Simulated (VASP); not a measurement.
Input of a VASP 6.6.1 run:

File INCAR:

```
SYSTEM = WSO
PREC     = Accurate       ! precision mode
ENCUT    = 520            ! plane-wave cutoff, eV
EDIFF    = 1E-6           ! SCF threshold, eV
ISMEAR   = 0              ! smearing method
SIGMA    = 0.05           ! smearing width, eV
LREAL    = .False.        ! projectors in reciprocal space
LASPH    = .True.         ! aspherical terms in the spheres
NELM     = 120            ! most SCF steps
ALGO     = Normal         ! electronic algorithm
ISIF     = 2              ! what is computed and relaxed
LWAVE    = .False.        ! write WAVECAR
LCHARG   = .True.         ! write CHGCAR
LDIPOL   = .True.       
IDIPOL   = 3            
DIPOL    = 0.5 0.5 0.516
GGA      = PE             ! functional
IVDW     = 12             ! dispersion correction
LELF     = .True.         ! ELF
LVHAR    = .True.       
LVACPOTAV= .True.       
NBANDS   = 20             ! bands
GGA_COMPAT= .False.      
NELMDL   = -8
```

KPOINTS

```
Automatic mesh
0
Gamma
  9 9 1
  0 0 0
```

Contents of POSCAR:

```
WSO
1.0
    2.9885480746      0.0000000000      0.0000000000
   -1.4942740373      2.5881585530      0.0000000000
    0.0000000000      0.0000000000     23.1134452160
W O S
1 1 1
Direct
    0.0000000000      0.0000000000      0.5095002738
    0.3333333333      0.6666666667      0.4588983818
    0.3333333333      0.6666666667      0.5803308460
```

Potentials or basis: VASP PAW PBE potentials, release 64 (W_sv, O, S).

The run is started by

```bash
$ cat potpaw_PBE.64/W_sv/POTCAR potpaw_PBE.64/O/POTCAR potpaw_PBE.64/S/POTCAR > POTCAR
$ mpirun -np 1 vasp_std > vasp.out
```

Task: Predict the dispersion energy per atom.

Result: -0.232 eV.

Task: What does it give for the band gap on the k mesh?

Result: 1.66 eV (least direct gap 2.41 eV).

Task: Predict the largest force.

Result: 0.149 eV/Å.

Forces on the atoms (eV/Å):
```
W    0.000  0.000  0.144
O    0.000  0.000 -0.149
S    0.000  0.000  0.005
```

Caveat: spin-orbit coupling is left out, which moves the levels of the heavy elements.

Time and hardware: the PBE+D3(BJ) single point behind this (3 atoms in its input) took 1.9 min of wall time on one MPI rank of Intel Xeon 8481C. The host was shared, so the time is rough.
